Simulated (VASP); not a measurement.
Set up this calculation in VASP 6.6.1, as the native input.

```
Task                   : single point
Functional             : r2SCAN
Potentials or basis    : VASP PAW PBE potentials, release 64 (Si, C)
Cutoff                 : 520 eV
k mesh                 : 10 × 10 × 2
Occupations            : gaussian, width 0.05 eV
Spin                   : no spin polarisation
Dipole correction      : no
Further INCAR settings : ALGO = Normal; EDIFF = 1e-07; NBANDS = 36
```

The system is SiC.

```
Si C
1.0
     2.17814   -2.17814    0.00000
     2.17814    0.00000   -2.17814
     9.58384    7.84132    8.71258
Si C
6 6
Direct
  0.84168 0.00000 0.39580
  0.24168 0.33333 0.22913
  0.44168 0.66667 0.56247
  0.64168 0.00000 0.89580
  0.04168 0.33333 0.72913
  0.64168 0.66667 0.06247
  0.49168 0.66667 0.43747
  0.89168 0.00000 0.27080
  0.09168 0.33333 0.60413
  0.29168 0.66667 0.93747
  0.69168 0.00000 0.77080
  0.29168 0.33333 0.10413
```

This cell differs from its parent crystal: the part above a cut slid along it.

The input as run:

POSCAR

```
SiC
1.0
    2.1781449867     -2.1781449867      0.0000000000
    2.1781449867      0.0000000000     -2.1781449867
    9.5838379416      7.8413219522      8.7125799469
Si C
6 6
Direct
    0.8416800000      0.0000000000      0.3958000000
    0.2416800000      0.3333333333      0.2291333333
    0.4416800000      0.6666666667      0.5624666667
    0.6416800000      1.0000000000      0.8958000000
    0.0416800000      0.3333333333      0.7291333333
    0.6416800000      0.6666666667      0.0624666667
    0.4916800000      0.6666666667      0.4374666667
   -0.1083200000      0.0000000000      0.2708000000
    0.0916800000      0.3333333333      0.6041333333
    0.2916800000      0.6666666667      0.9374666667
   -0.3083200000      0.0000000000      0.7708000000
    0.2916800000      0.3333333333      0.1041333333
```

INCAR.step1

```
SYSTEM = SiC
ALGO = Normal
EDIFF = 1E-4
ENCUT = 520
GGA = PE
ISMEAR = 0
LASPH = .True.
LCHARG = .False.
LREAL = .False.
LWAVE = .True.
NBANDS = 36
NELM = 60
PREC = Accurate
SIGMA = 0.05
```

INCAR.step2

```
SYSTEM = SiC
ALGO = Normal
EDIFF = 1E-7
ENCUT = 520
ISIF = 2
ISMEAR = 0
ISTART = 1
LASPH = .True.
LCHARG = .True.
LELF = .True.
LMIXTAU = .True.
LREAL = .False.
LVHAR = .True.
LWAVE = .False.
METAGGA = R2SCAN
NBANDS = 36
NELM = 60
PREC = Accurate
SIGMA = 0.05
```

KPOINTS

```
k-points
0
Gamma
  10 10 2
  0 0 0
```

Potentials or basis: VASP PAW PBE potentials, release 64 (Si, C).

The run is started by

```console
$ cat potpaw_PBE.64/Si/POTCAR potpaw_PBE.64/C/POTCAR > POTCAR
$ cp INCAR.step1 INCAR
$ mpirun -np 1 vasp_std > vasp.out
$ cp INCAR.step2 INCAR
$ mpirun -np 1 vasp_std > vasp.out
```

It gave:

The pressure is -1.2 GPa. The largest force is 1.486 eV/Å. The band gap on the k mesh is 0.89 eV (least direct gap 1.51 eV).

Caveat: the cell differs from its parent crystal (the part above a cut slid along it); the stress differs along the axes, from -8 to 5 GPa; the PAW data sets were made with another functional, which shifts forces and pressure a little.

It took 16 min on 1 thread of AMD EPYC 9R45 96-Core Processor (Zen 5) (shared host), peak memory 0.45 GiB.
